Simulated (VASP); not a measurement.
# Mg (P-6m2) in VASP: notebook, part 2 of 2

VASP 6.6.1.

## 4. Single point, PBE (atoms taken out, then relaxed in part)

Contents of INCAR:

```
SYSTEM = Mg
  PREC = Accurate
  ENCUT = 520
  EDIFF = 1E-6
  ISMEAR = 0
  SIGMA = 0.1
  LREAL = .FALSE.
  LASPH = .TRUE.
  NELM = 80
  ALGO = Normal
  ISIF = 2
  LWAVE = .FALSE.
  LCHARG = .FALSE.
  GGA = PE
  NBANDS = 12
```

Contents of KPOINTS:

```
Automatic mesh
0
G
  12 12 4
  0 0 0
```

Contents of POSCAR:

```
Mg
1.0
    3.1376884487      0.0000000000      0.0000000000
   -1.5688442243      2.7173179057      0.0000000000
    0.0000000000      0.0000000000     11.4019761732
Mg
4
Direct
    0.6666666667      0.3333333333      0.0000000000
    0.0000000000      0.0000000000      0.7691053689
    0.0000000000      0.0000000000      0.5000000000
    0.0000000000      0.0000000000      0.2308946311
```

Launch:

```sh
> cat potpaw_PBE.64/Mg/POTCAR > POTCAR
> mpirun -np 1 vasp_std > vasp.out
```

Run time: 61 s. Hardware: 1 thread of Intel Xeon 8259CL, shared host; peak memory 0.24 GiB.

The run converged. Its results:

```yaml
Free_energy: -5.5419 eV
Pressure: 0.0 GPa
Largest_force: 0.017 eV/Å
Band_gap_on_the_k_mesh: zero (bands 4 and 5 overlap by 3.14 eV)
```

Forces in eV/Å, atoms in the order of the input:
```
Mg   0.000  0.000  0.000
Mg   0.000  0.000  0.017
Mg   0.000  0.000  0.000
Mg   0.000  0.000 -0.017
```

Levels at points of the mesh, in eV from the Fermi level:
```
           k point  band 1  band 2  band 3  band 4  band 5  band 6  band 7  band 8  band 9
(0.00, 0.00, 0.00)   -6.73   -5.51   -5.45   -2.18   -2.01    3.29    3.34    9.81   10.89
(0.50, 0.00, 0.00)   -1.81   -1.73   -0.83   -0.58   -0.44   -0.30    2.38    2.48    3.02
(0.00, 0.00, 0.50)   -6.60   -6.16   -4.27   -3.85    0.26    0.49    6.61    6.72   11.77
(0.50, 0.00, 0.50)   -1.71   -1.59   -1.36   -1.02    0.28    0.89    0.97    1.24    4.88
```

Caveat: the cell differs from its parent crystal (atoms taken out, then relaxed in part).

## 5. Relaxation of cell and atoms, PBE (atoms taken out)

Contents of INCAR:

```
SYSTEM = Mg
  PREC = Accurate
  ENCUT = 600
  EDIFF = 1E-7
  ISMEAR = 0
  SIGMA = 0.1
  LREAL = .FALSE.
  LASPH = .TRUE.
  NELM = 80
  ALGO = Normal
  ISIF = 3
  LWAVE = .FALSE.
  LCHARG = .FALSE.
  GGA = PE
  IBRION = 2
  NSW = 90
  EDIFFG = -0.025
```

Contents of KPOINTS:

```
regular mesh
0
G
  12 12 4
  0 0 0
```

Contents of POSCAR:

```
Mg
1.0
    3.1093217266      0.0000000000      0.0000000000
   -1.5546608633      2.6927516037      0.0000000000
    0.0000000000      0.0000000000     11.7141001457
Mg
4
Direct
    0.6666666667      0.3333333333      0.0000000000
    0.0000000000      0.0000000000      0.7661020815
    0.0000000000      0.0000000000      0.5000000000
    0.0000000000      0.0000000000      0.2338979185
```

Potentials or basis: VASP PAW PBE potentials, release 64 (Mg).

Launch:

```sh
> cat potpaw_PBE.64/Mg/POTCAR > POTCAR
> mpirun -np 1 vasp_std > vasp.out
```

OUTCAR:

```text
SYSTEM = Mg
   PREC = Accurate
   ENCUT = 600
   EDIFF = 1E-7
   ISMEAR = 0
   LREAL = .FALSE.
   LASPH = .TRUE.
   NELM = 80
   ISIF = 3
   GGA = PE
   IBRION = 2
   NSW = 90
   EDIFFG = -0.025

 ion  position               nearest neighbor table
   1  0.667  0.333  0.000-   2 3.28   4 3.28   2 3.28   4 3.28   2 3.28   4 3.28
   2  0.000  0.000  0.766-   3 3.12   1 3.28   1 3.28   1 3.28
   3  0.000  0.000  0.500-   2 3.12   4 3.12
   4  0.000  0.000  0.234-   3 3.12   1 3.28   1 3.28   1 3.28

  LATTYP: Found a hexagonal cell.
 ALAT       =     3.1093217266
 C/A-ratio  =     3.7674133382

  Lattice vectors:

 A1 = (   3.1093217266,   0.0000000000,   0.0000000000)
 A2 = (  -1.5546608633,   2.6927516037,   0.0000000000)
 A3 = (   0.0000000000,   0.0000000000,  11.7141001457)

[... 386 lines left out ...]
 fundamental gap:      0.0167896859
 Fermi energy:         2.2753805909

 k-point     1 :       0.0000    0.0000    0.0000
  band No.  band energies     occupation
      1      -4.4444      2.00000
      2      -3.2185      2.00000
      3      -3.1590      2.00000
      4       0.1214      2.00000
      5       0.2873      2.00000
      6       5.5903      0.00000
      7       5.6473      0.00000
      8      12.1162      0.00000
[... 243 lines left out ...]
 k-point    24 :       0.3333   -0.0000    0.2500
  band No.  band energies     occupation
      1      -2.1597      2.00000
      2      -1.4323      2.00000
      3      -0.3702      2.00000
      4       1.3215      2.00000
      5       3.3931      0.00000
      6       4.3566      0.00000
      7       5.0238      0.00000
      8       5.7933      0.00000

 [... further k-points ...]

------------------------ aborting loop because EDIFF is reached ----------------------------------------

  FORCE on cell =-STRESS in cart. coord.  units (eV):
  Direction    XX          YY          ZZ          XY          YZ          ZX
  --------------------------------------------------------------------------------------
  -------------------------------------------------------------------------------------
  Total       -0.0577581     -0.0577581     -0.0910304     -0.0000000     -0.0000000      0.0000000
  in kB       -0.9494561     -0.9494561     -1.4964031     -0.0000000     -0.0000000      0.0000000
  external PRESSURE =      -1.1317718 kB  Pullay stress =       0.0000000 kB
[... 19 lines left out ...]
  FREE ENERGIE OF THE ION-ELECTRON SYSTEM (eV)
  ---------------------------------------------------
  free  energy   TOTEN  =        -5.5421086018 eV

  energy  without entropy=       -5.5303573697  energy(sigma->0) =       -5.53623299

 reached required accuracy - stopping structural energy minimisation
```

Wall time 6.7 min (1 thread of Intel Xeon 8259CL, shared host); peak memory 0.3 GiB.

What came out:

```
Free energy                           : -5.5421 eV
Relaxed volume                        : 24.37 Å³/atom
Relaxed cell                          : a = 3.143 Å, b = 3.143 Å, c = 11.394 Å, α = 90.00°, β = 90.00°, γ = 120.00°
Space group after relaxing (to 0.1 Å) : P-6m2 (No. 187)
Energy gained by relaxing             : 3.9 meV/atom
Ionic steps                           : 10
Pressure after relaxing               : -0.1 GPa
Largest force after relaxing          : 0.006 eV/Å
Band gap on the k mesh                : zero (bands 4 and 5 overlap by 3.12 eV)
```

Forces in eV/Å, atoms in the order of the input:
```
Mg   0.000  0.000  0.000
Mg   0.000  0.000  0.006
Mg   0.000  0.000  0.000
Mg   0.000  0.000 -0.006
```

The path:
```
step  energy change (eV)  largest force (eV/Å)  pressure (GPa)  volume (Å³)
   1              0.0000                0.0667           -0.19        98.08
   2             -0.0083                0.0657           -0.14        97.66
   3             -0.0128                0.0663           -0.04        97.19
   4             -0.0133                0.0681            0.00        97.02
   5             -0.0134                0.0700            0.03        96.90
   6             -0.0134                0.0713            0.05        96.82
   7             -0.0141                0.0607            0.02        96.92
   8             -0.0154                0.0294           -0.06        97.23
   9             -0.0149                0.0310           -0.20        97.85
  10             -0.0157                0.0063           -0.11        97.46
```

Final structure:
```
CELL_PARAMETERS angstrom
3.14277 0.00000 0.00000
-1.57139 2.72172 0.00000
0.00000 0.00000 11.39440
ATOMIC_POSITIONS crystal
Mg 0.66667 0.33333 0.00000
Mg 0.00000 0.00000 0.76967
Mg 0.00000 0.00000 0.50000
Mg 0.00000 0.00000 0.23033
```

Caveat: the cell differs from its parent crystal (atoms taken out).

## 6. Overview

```tsv
task	cell	k mesh	cutoff (eV)	gap on the mesh (eV)	pressure (GPa)	relaxed volume (Å³/atom)	largest force (eV/Å)
single point	a = 3.109, b = 3.109, c = 11.714 Å, angles 90.0, 90.0, 120.0°, 4 atoms, atomic positions A	6 × 6 × 2	520	none	0.0	-	-
relaxation of cell and atoms	relaxed from a = 3.161, b = 3.161, c = 15.112 Å, angles 90.0, 90.0, 120.0°, 4 atoms, atomic positions B	6 × 6 × 2	600	none	0.0	24.50	0.01
single point	a = 3.138, b = 3.138, c = 11.402 Å, angles 90.0, 90.0, 120.0°, 4 atoms, atomic positions C	12 × 12 × 4	520	none	0.0	-	0.02
relaxation of cell and atoms	relaxed from a = 3.109, b = 3.109, c = 11.714 Å, angles 90.0, 90.0, 120.0°, 4 atoms, atomic positions A	12 × 12 × 4	600	none	-0.1	24.37	0.01
```

Alike in all rows: level PBE; potentials or basis VASP PAW PBE potentials, release 64 (Mg); no spin polarisation; smearing gaussian 0.1 eV.

Caveats: some runs use coarse meshes; the volume moved by over 15 % at a fixed basis, so the end points are rough (at least some runs).

Absolute energies hang on the potentials; compare differences alone.
